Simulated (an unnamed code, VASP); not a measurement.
**Ti in VASP and in the unnamed code**

The input POSCAR:

```
Ti
1.0
    2.9350879604      0.0000000000      0.0000000000
   -1.4675439802      2.5418607360      0.0000000000
    0.0000000000      0.0000000000      4.9631078732
Ti
2
Direct
    0.3333333333      0.6666666667      0.2500000000
    0.6666666667      0.3333333333      0.7500000000
```

INCAR.step1

```
PREC = Accurate ; ENCUT = 520
ISMEAR = 1 ; SIGMA = 0.05
LREAL = False ; LASPH = True
NELM = 100 ; NBANDS = 19
GGA = PE ; ALGO = Normal
EDIFF = 1E-4 ; LWAVE = True
LCHARG = False
```

Contents of INCAR.step2:

```
PREC = Accurate ; ENCUT = 520
EDIFF = 1E-7 ; ISMEAR = 1
SIGMA = 0.05 ; LREAL = False
LASPH = True ; NELM = 100
ALGO = Normal ; ISIF = 2
LWAVE = False ; LCHARG = False
METAGGA = R2SCAN ; LMIXTAU = True
NBANDS = 19 ; ISTART = 1
```

The input KPOINTS:

```
regular mesh
0
Gamma
  18 18 10
```

Input for the unnamed code:

```yaml
crystal:
  lattice:
    - [2.9350879604, 0.0, 0.0]
    - [-1.4675439802, 2.541860736, 0.0]
    - [0.0, 0.0, 4.9631078732]
  atoms:
    - { symbol: Ti, position: [0.3333333333, 0.6666666667, 0.25] }
    - { symbol: Ti, position: [0.6666666667, 0.3333333333, 0.75] }
basis:
  ecutwfc: 520.0
kpoints:
  mp_grid: { grid: [18, 18, 10] }
hamiltonian:
  xc: r2scan
scf:
  occupations: { method: cold, width: 0.05 }
output:
  forces: true
  stress: true
  eigenvalues: true
```

Change from the starting cell: normal strain along x +0.0000, normal strain along z +0.0700.

Alike in both runs: task single point; functional r2SCAN; k mesh 18 × 18 × 10; no spin polarisation.

|  | VASP | unnamed code |
| --- | --- | --- |
| version | VASP 6.6.1 | unnamed code |
| potentials or method | VASP PAW PBE potentials, release 64 (Ti_sv) | scalar-relativistic, plane waves, PAW |
| plane-wave cutoff (eV) | 520 | 520 |
| occupations | methfessel-paxton of order 1, width 0.05 eV | cold, width 0.05 eV |
| valence electrons in the cell | 24 | 24 |

```tsv
	VASP	unnamed code	unnamed code less VASP
gap on the k mesh at the Fermi level (eV)	none	none	-
pressure (GPa)	-6.7	-7.0	-0.31
traceless stress, the component that is largest in VASP (GPa)	-5.36	-5.37	-0.015
```

VASP's potentials were made for PBE, not for r2SCAN. A gap of «none» marks a metal or a gap that the smearing closes.

Cost of the runs:

- unnamed code: 15 s of wall time on 1 thread of an Arm Neoverse V2, started by `dft run input.yaml --threads 1 --pin off --max-ram 2048MiB --backend cpu --events-out ev --progress --plain --runs-dir out`.

Each time is that of a single run on a shared host, so it is rough. A time includes anything else that the run computed. The unnamed code was a development build.
